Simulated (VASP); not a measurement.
# SiB4 (Im-3m) in VASP: a series of runs

Runs on SiB4. Level: PBE. Tasks: single point.

Program: VASP 6.6.1. These are calculated values, not measurements. Logs are shortened: lines on timing, memory, paths and dates and some standing lists are left out, and cuts for length are marked.

### Step 1. The cell of the first run

Symmetry: Im-3m, No. 229, cubic system. The conventional cell has a = 4.539 Å, b = 4.539 Å, c = 4.539 Å, α = 90.00°, β = 90.00°, γ = 90.00°. Si (site symmetry m-3m) has 8 B at 1.97 Å within 2.6 Å. Within 2.6 Å of B (site symmetry -3m) lie 2 Si at 1.97 Å and 6 B at 2.27 Å.

The cell was generated, and may not be a known phase.

### Step 2. Single point, PBE

Contents of INCAR:

```
SYSTEM = SiB4
PREC = Accurate ; ENCUT = 500
EDIFF = 1E-6 ; ISMEAR = 0
SIGMA = 0.1 ; LREAL = .FALSE.
LASPH = .TRUE. ; NELM = 120
ALGO = Normal ; ISIF = 2
LWAVE = .FALSE. ; LCHARG = .TRUE.
GGA = PE ; LELF = .TRUE.
LVHAR = .TRUE. ; NBANDS = 16
GGA_COMPAT = .FALSE.
```

Contents of KPOINTS:

```
Automatic mesh
0
G
  12 12 12
  0 0 0
```

Contents of POSCAR:

```
SiB4
1.0
   -2.2696473005      2.2696473005      2.2696473005
    2.2696473005     -2.2696473005      2.2696473005
    2.2696473005      2.2696473005     -2.2696473005
Si B
1 4
Direct
    0.0000000000      0.0000000000      0.0000000000
    0.5000000000      0.5000000000      0.5000000000
    0.0000000000      0.0000000000      0.5000000000
    0.0000000000      0.5000000000      0.0000000000
    0.5000000000      0.0000000000      0.0000000000
```

Potentials or basis: VASP PAW PBE potentials, release 64 (Si, B).

Command:

```
> cat potpaw_PBE.64/Si/POTCAR potpaw_PBE.64/B/POTCAR > POTCAR
> mpirun -np 1 vasp_std > vasp.out
```

OUTCAR:

```text
SYSTEM = SiB4
   PREC = Accurate
   ENCUT = 500
   EDIFF = 1E-6
   ISMEAR = 0
   LREAL = .FALSE.
   LASPH = .TRUE.
   NELM = 120
   ISIF = 2
   GGA = PE

 ion  position               nearest neighbor table
   1  0.000  0.000  0.000-   2 1.97   3 1.97   4 1.97   5 1.97   3 1.97   4 1.97   5 1.97   2 1.97

   2  0.500  0.500  0.500-   1 1.97   1 1.97
   3  0.000  0.000  0.500-   1 1.97   1 1.97
   4  0.000  0.500  0.000-   1 1.97   1 1.97
   5  0.500  0.000  0.000-   1 1.97   1 1.97

  LATTYP: Found a body centered cubic cell.
 ALAT       =     4.5392946010

  Lattice vectors:

 A1 = (  -2.2696473005,   2.2696473005,   2.2696473005)
 A2 = (   2.2696473005,  -2.2696473005,   2.2696473005)
 A3 = (   2.2696473005,   2.2696473005,  -2.2696473005)

Analysis of symmetry for initial positions (statically):
=====================================================================
 Subroutine PRICEL returns:
 Original cell was already a primitive cell.

 Routine SETGRP: Setting up the symmetry group for a
 body centered cubic supercell.

 Subroutine GETGRP returns: Found 48 space group operations
 (whereof 48 operations were pure point group operations)
 out of a pool of 48 trial point group operations.

The static configuration has the point symmetry O_h .

Analysis of symmetry for dynamics (positions and initial velocities):
=====================================================================
 Subroutine PRICEL returns:
 Original cell was already a primitive cell.

 Routine SETGRP: Setting up the symmetry group for a
 body centered cubic supercell.

 Subroutine GETGRP returns: Found 48 space group operations
 (whereof 48 operations were pure point group operations)
 out of a pool of 48 trial point group operations.

The dynamic configuration has the point symmetry O_h .

 Subroutine INISYM returns: Found 48 space group operations
 (whereof 48 operations are pure point group operations),
 and found     1 'primitive' translations

----------------------------------------------------------------------------------------

                                     Primitive cell

  volume of cell :      46.7665

  direct lattice vectors                    reciprocal lattice vectors
    -2.269647300  2.269647300  2.269647300     0.000000000  0.220298546  0.220298546
     2.269647300 -2.269647300  2.269647300     0.220298546  0.000000000  0.220298546
     2.269647300  2.269647300 -2.269647300     0.220298546  0.220298546  0.000000000

  length of vectors
[... 93 lines left out ...]
   NFREE  =      0    steps in history (QN), initial steepest desc. (CG)
   ISIF   =      2    stress and relaxation
   ISYM   =      2    0-nonsym 1-usesym 2-fastsym
   POTIM  = 0.5000    time-step for ionic-motion
   TEBEG  =    0.0;   TEEND  =   0.0 temperature during run
   PSTRESS=    0.0 pullay stress
   NELECT =      16.0000    total number of electrons
   NUPDOWN=      -1.0000    fix difference up-down
   EMIN   =  10.00;   EMAX   =-10.00  energy-range for DOS
   EFERMI =   0.00;   METHOD = LEGACY
   ISMEAR =     0;   SIGMA  =   0.10  broadening in eV -4-tet -1-fermi 0-gaus
   EFERMI_NEDOS =   21; number of points for ismear=-14 and -15
   IALGO  =     38    algorithm
   IMIX   =      4    mixing-type and parameters
     AMIX     =   0.40;   BMIX     =  1.00
     AMIX_MAG =   1.60;   BMIX_MAG =  1.00
  volume/ion in A,a.u.               =       9.35        63.12
  Fermi-wavevector in a.u.,A,eV,Ry     =   1.144994  2.163724 17.837384  1.311011
  Thomas-Fermi vector in A             =   2.281684
   LORBIT       =      0    0 simple, 1 ext, 2 COOP (PROOUT), +10 PAW based schemes
   GGA     = PE    functional components
   LHFCALC =     F    Hartree Fock is set to
   AEXX    =    0.0000 exact exchange contribution
   IVDW    =     0    specifies the selected vdW correction
   LEPSILON=     F    determine dielectric tensor
   LRPA    =     F    only Hartree local field effects (RPA)
 non-spin polarized calculation
 Gauss-broadening in eV      SIGMA  =   0.10
  energy-cutoff  :      500.00
  volume of cell :       46.77
 maximum number of plane-waves:      1205
 NGX is ok and might be reduce to    30

 number of electron      15.9999999 magnetization

 Free energy of the ion-electron system (eV)
  ---------------------------------------------------
  ext. energy  EPLUGINS =         0.00000000
  ---------------------------------------------------
  free energy    TOTEN  =       -25.22082673 eV

  energy without entropy =      -25.21145316  energy(sigma->0) =      -25.21613995

 E-fermi :   6.4992     XC(G=0): -11.2505

 val. band max:        6.4976361901   @ k =   0.2500   0.2500   0.0833
 cond. band min:       6.5095809020   @ k =   0.0833   0.0833   0.0833
 fundamental gap:      0.0119447118
 Fermi energy:         6.4992126750

 k-point     1 :       0.0000    0.0000    0.0000
  band No.  band energies     occupation
      1      -8.1678      2.00000
      2       0.6705      2.00000
      3       0.6705      2.00000
      4       0.6705      2.00000
      5       4.3311      2.00000
      6       4.3311      2.00000
[... 433 lines left out ...]
      3      -1.2384      2.00000
      4      -0.3418      2.00000
      5       2.8189      2.00000
      6       2.8561      2.00000
[... 8 lines left out ...]
     15      14.6959      0.00000
     16      14.7047      0.00000

 [... further k-points ...]

------------------------ aborting loop because EDIFF is reached ----------------------------------------

  FORCE on cell =-STRESS in cart. coord.  units (eV):
  Direction    XX          YY          ZZ          XY          YZ          ZX
  --------------------------------------------------------------------------------------
  -------------------------------------------------------------------------------------
  Total       -0.0844777     -0.0844777     -0.0844777      0.0000000     -0.0000000     -0.0000000
  in kB       -2.8941259     -2.8941259     -2.8941259      0.0000000     -0.0000000     -0.0000000
  external PRESSURE =      -2.8941259 kB  Pullay stress =       0.0000000 kB

 VOLUME and BASIS-vectors are now :
 -----------------------------------------------------------------------------
  energy-cutoff  :      500.00
  volume of cell :       46.77
      direct lattice vectors                 reciprocal lattice vectors
    -2.269647300  2.269647300  2.269647300     0.000000000  0.220298546  0.220298546
     2.269647300 -2.269647300  2.269647300     0.220298546  0.000000000  0.220298546
     2.269647300  2.269647300 -2.269647300     0.220298546  0.220298546  0.000000000

 POSITION                                       TOTAL-FORCE (eV/Angst)
 -----------------------------------------------------------------------------------
      0.00000      0.00000      0.00000         0.000000     -0.000000     -0.000000
      1.13482      1.13482      1.13482        -0.000000      0.000000     -0.000000
      1.13482      1.13482     -1.13482        -0.000000     -0.000000     -0.000000
      1.13482     -1.13482      1.13482        -0.000000      0.000000      0.000000
     -1.13482      1.13482      1.13482         0.000000     -0.000000     -0.000000
 -----------------------------------------------------------------------------------
    total drift:                                0.000000      0.000000     -0.000000

  FREE ENERGIE OF THE ION-ELECTRON SYSTEM (eV)
  ---------------------------------------------------
  free  energy   TOTEN  =       -25.2208267298 eV

  energy  without entropy=      -25.2114531644  energy(sigma->0) =      -25.21613995
```

OSZICAR:

```text
N       E                     dE             d eps       ncg     rms          rms(c)
DAV:   1     0.200432721510E+02    0.20043E+02   -0.65518E+03  2304   0.831E+02
DAV:   2    -0.243027871539E+02   -0.44346E+02   -0.40075E+02  3176   0.149E+02
DAV:   3    -0.257559082448E+02   -0.14531E+01   -0.14309E+01  3176   0.229E+01
DAV:   4    -0.257650067597E+02   -0.90985E-02   -0.90954E-02  2688   0.200E+00
DAV:   5    -0.257651057505E+02   -0.98991E-04   -0.98981E-04  3136   0.196E-01    0.835E+00
DAV:   6    -0.253431344198E+02    0.42197E+00   -0.31104E-01  2472   0.289E+00    0.483E+00
DAV:   7    -0.252225106833E+02    0.12062E+00   -0.25255E-01  2688   0.270E+00    0.717E-01
DAV:   8    -0.252206990213E+02    0.18117E-02   -0.28350E-02  2760   0.929E-01    0.264E-01
DAV:   9    -0.252209478361E+02   -0.24881E-03   -0.17593E-03  2864   0.252E-01    0.145E-01
DAV:  10    -0.252208371439E+02    0.11069E-03   -0.28964E-04  2720   0.985E-02    0.267E-02
DAV:  11    -0.252208269235E+02    0.10220E-04   -0.99410E-05  2864   0.490E-02    0.333E-02
DAV:  12    -0.252208267298E+02    0.19366E-06   -0.57660E-06  2808   0.143E-02
   1 F= -.25220827E+02 E0= -.25216140E+02  d E =-.937357E-02
```

stdout:

```text
POSCAR found type information on POSCAR SiB
 POSCAR found :  2 types and       5 ions
 scaLAPACK will be used
 LDA part: xc-table for (Slater+PW92), standard interpolation
 POSCAR, INCAR and KPOINTS ok, starting setup
 FFT: planning ... GRIDC
 FFT: planning ... GRID_SOFT
 FFT: planning ... GRID
 WAVECAR not read
 entering main loop
```

It took 44 s on 1 thread of Intel Xeon 8481C, shared host; peak memory 0.19 GiB.

Results:

```
Free energy            : -25.2208 eV
Pressure               : -0.3 GPa
Band gap on the k mesh : zero (bands 8 and 9 overlap by 3.34 eV)
```

Levels at points of the mesh, in eV from the Fermi level:
```csv
k point,band 5,band 6,band 7,band 8,band 9,band 10,band 11,band 12
"(0.00, 0.00, 0.00)",-2.17,-2.17,-2.17,-1.74,-1.74,-1.74,1.23,5.18
"(0.50, 0.00, 0.00)",-4.76,-4.70,-0.33,0.70,1.49,1.55,2.99,4.35
"(0.50, 0.50, 0.50)",-5.95,-5.95,-0.42,-0.42,-0.42,5.33,7.90,7.90
```

### Step 3. Single point, PBE

Contents of INCAR:

```
PREC = Accurate ; ENCUT = 500
EDIFF = 1E-6 ; ISMEAR = 0
SIGMA = 0.1 ; LREAL = F
LASPH = T ; NELM = 120
ALGO = Normal ; ISIF = 2
LWAVE = F ; LCHARG = T
GGA = PE ; LELF = T
LVHAR = T ; NBANDS = 16
GGA_COMPAT = F
```

Contents of KPOINTS:

```
Automatic mesh
0
Gamma
  6 6 6
```

POSCAR: that of step 2 with these lines changed.

```diff
@@ -2,5 +2,5 @@
 1.0
-   -2.2696473005      2.2696473005      2.2696473005
-    2.2696473005     -2.2696473005      2.2696473005
-    2.2696473005      2.2696473005     -2.2696473005
+   -2.2698232346      2.2698232346      2.2698232346
+    2.2698232346     -2.2698232346      2.2698232346
+    2.2698232346      2.2698232346     -2.2698232346
 Si B
```

Potentials or basis: VASP PAW PBE potentials, release 64 (Si, B).

Command:

```
> cat potpaw_PBE.64/Si/POTCAR potpaw_PBE.64/B/POTCAR > POTCAR
> mpirun -np 1 vasp_std > vasp.out
```

OUTCAR:

```text
PREC = Accurate
   ENCUT = 500
   EDIFF = 1E-6
   ISMEAR = 0
   LREAL = F
   LASPH = T
   NELM = 120
   ISIF = 2
   GGA = PE

 ion  position               nearest neighbor table
   1  0.000  0.000  0.000-   2 1.97   3 1.97   4 1.97   5 1.97   3 1.97   4 1.97   5 1.97   2 1.97

   2  0.500  0.500  0.500-   1 1.97   1 1.97
   3  0.000  0.000  0.500-   1 1.97   1 1.97
   4  0.000  0.500  0.000-   1 1.97   1 1.97
   5  0.500  0.000  0.000-   1 1.97   1 1.97

  LATTYP: Found a body centered cubic cell.
 ALAT       =     4.5396464692

  Lattice vectors:

 A1 = (  -2.2698232346,   2.2698232346,   2.2698232346)
 A2 = (   2.2698232346,  -2.2698232346,   2.2698232346)
 A3 = (   2.2698232346,   2.2698232346,  -2.2698232346)

Analysis of symmetry for initial positions (statically):
=====================================================================
 Subroutine PRICEL returns:
 Original cell was already a primitive cell.

 Routine SETGRP: Setting up the symmetry group for a
 body centered cubic supercell.

 Subroutine GETGRP returns: Found 48 space group operations
 (whereof 48 operations were pure point group operations)
 out of a pool of 48 trial point group operations.

The static configuration has the point symmetry O_h .

Analysis of symmetry for dynamics (positions and initial velocities):
=====================================================================
 Subroutine PRICEL returns:
 Original cell was already a primitive cell.

 Routine SETGRP: Setting up the symmetry group for a
 body centered cubic supercell.

 Subroutine GETGRP returns: Found 48 space group operations
 (whereof 48 operations were pure point group operations)
 out of a pool of 48 trial point group operations.
[... 115 lines left out ...]
   IALGO  =     38    algorithm
   IMIX   =      4    mixing-type and parameters
     AMIX     =   0.40;   BMIX     =  1.00
     AMIX_MAG =   1.60;   BMIX_MAG =  1.00
  volume/ion in A,a.u.               =       9.36        63.13
  Fermi-wavevector in a.u.,A,eV,Ry     =   1.144905  2.163557 17.834619  1.310807
  Thomas-Fermi vector in A             =   2.281595
   LORBIT       =      0    0 simple, 1 ext, 2 COOP (PROOUT), +10 PAW based schemes
   GGA     = PE    functional components
   LHFCALC =     F    Hartree Fock is set to
   AEXX    =    0.0000 exact exchange contribution
   IVDW    =     0    specifies the selected vdW correction
   LEPSILON=     F    determine dielectric tensor
   LRPA    =     F    only Hartree local field effects (RPA)
 non-spin polarized calculation
 Gauss-broadening in eV      SIGMA  =   0.10
  energy-cutoff  :      500.00
  volume of cell :       46.78
 maximum number of plane-waves:      1205
 NGX is ok and might be reduce to    30

 number of electron      15.9999999 magnetization

 Free energy of the ion-electron system (eV)
  ---------------------------------------------------
  ext. energy  EPLUGINS =         0.00000000
  ---------------------------------------------------
  free energy    TOTEN  =       -25.19968809 eV

  energy without entropy =      -25.19473369  energy(sigma->0) =      -25.19721089

 E-fermi :   6.5227     XC(G=0): -11.2484

 val. band max:        6.4615999625   @ k =   0.3333   0.1667   0.1667
 cond. band min:       6.6518036503   @ k =   0.1667   0.0000   0.0000
 fundamental gap:      0.1902036878
 Fermi energy:         6.5227241620

 k-point     1 :       0.0000    0.0000    0.0000
  band No.  band energies     occupation
      1      -8.1631      2.00000
      2       0.6773      2.00000
      3       0.6773      2.00000
      4       0.6773      2.00000
      5       4.3332      2.00000
      6       4.3332      2.00000
[... 281 lines left out ...]
      3      -2.1087      2.00000
      4      -2.1087      2.00000
      5       0.5520      2.00000
      6       0.5520      2.00000
[... 8 lines left out ...]
     15      14.7528      0.00000
     16      14.7528      0.00000

------------------------ aborting loop because EDIFF is reached ----------------------------------------

  FORCE on cell =-STRESS in cart. coord.  units (eV):
  Direction    XX          YY          ZZ          XY          YZ          ZX
  --------------------------------------------------------------------------------------
  -------------------------------------------------------------------------------------
  Total       -0.0525252     -0.0525252     -0.0525252     -0.0000000      0.0000000     -0.0000000
  in kB       -1.7990460     -1.7990460     -1.7990460     -0.0000000      0.0000000     -0.0000000
  external PRESSURE =      -1.7990460 kB  Pullay stress =       0.0000000 kB

 VOLUME and BASIS-vectors are now :
 -----------------------------------------------------------------------------
  energy-cutoff  :      500.00
  volume of cell :       46.78
      direct lattice vectors                 reciprocal lattice vectors
    -2.269823235  2.269823235  2.269823235     0.000000000  0.220281471  0.220281471
     2.269823235 -2.269823235  2.269823235     0.220281471  0.000000000  0.220281471
     2.269823235  2.269823235 -2.269823235     0.220281471  0.220281471  0.000000000

 POSITION                                       TOTAL-FORCE (eV/Angst)
 -----------------------------------------------------------------------------------
      0.00000      0.00000      0.00000        -0.000000      0.000000      0.000000
      1.13491      1.13491      1.13491        -0.000000      0.000000      0.000000
      1.13491      1.13491     -1.13491        -0.000000     -0.000000     -0.000000
      1.13491     -1.13491      1.13491        -0.000000     -0.000000     -0.000000
     -1.13491      1.13491      1.13491         0.000000      0.000000     -0.000000
 -----------------------------------------------------------------------------------
    total drift:                                0.000000      0.000000     -0.000000

  FREE ENERGIE OF THE ION-ELECTRON SYSTEM (eV)
  ---------------------------------------------------
  free  energy   TOTEN  =       -25.1996880861 eV

  energy  without entropy=      -25.1947336876  energy(sigma->0) =      -25.19721089
```

stdout:

```text
POSCAR found type information on POSCAR SiB
 POSCAR found :  2 types and       5 ions
 scaLAPACK will be used
 LDA part: xc-table for (Slater+PW92), standard interpolation
 POSCAR, INCAR and KPOINTS ok, starting setup
 FFT: planning ... GRIDC
 FFT: planning ... GRID_SOFT
 FFT: planning ... GRID
 WAVECAR not read
 entering main loop
```

Wall time 21 s (1 thread of Intel Xeon 8481C, shared host); peak memory 0.16 GiB.

What came out:

| Property | Result |
| --- | --- |
| Free energy | -25.1997 eV |
| Pressure | -0.2 GPa |
| Band gap on the k mesh | zero (bands 8 and 9 overlap by 2.90 eV) |

Levels at points of the mesh, in eV from the Fermi level:
```csv
k point,band 4,band 5,band 6,band 7,band 8,band 9,band 10,band 11,band 12,band 13
"(0.00, 0.00, 0.00)",-5.85,-2.19,-2.19,-2.19,-1.76,-1.76,-1.76,1.20,5.16,5.16
"(0.50, 0.00, 0.00)",-5.77,-4.79,-4.72,-0.35,0.68,1.47,1.53,2.97,4.33,6.31
"(0.50, 0.50, 0.50)",-8.63,-5.97,-5.97,-0.44,-0.44,-0.44,5.31,7.87,7.87,7.87
```

The gap in the log of VASP goes by the Fermi energy; the results here count the filled bands.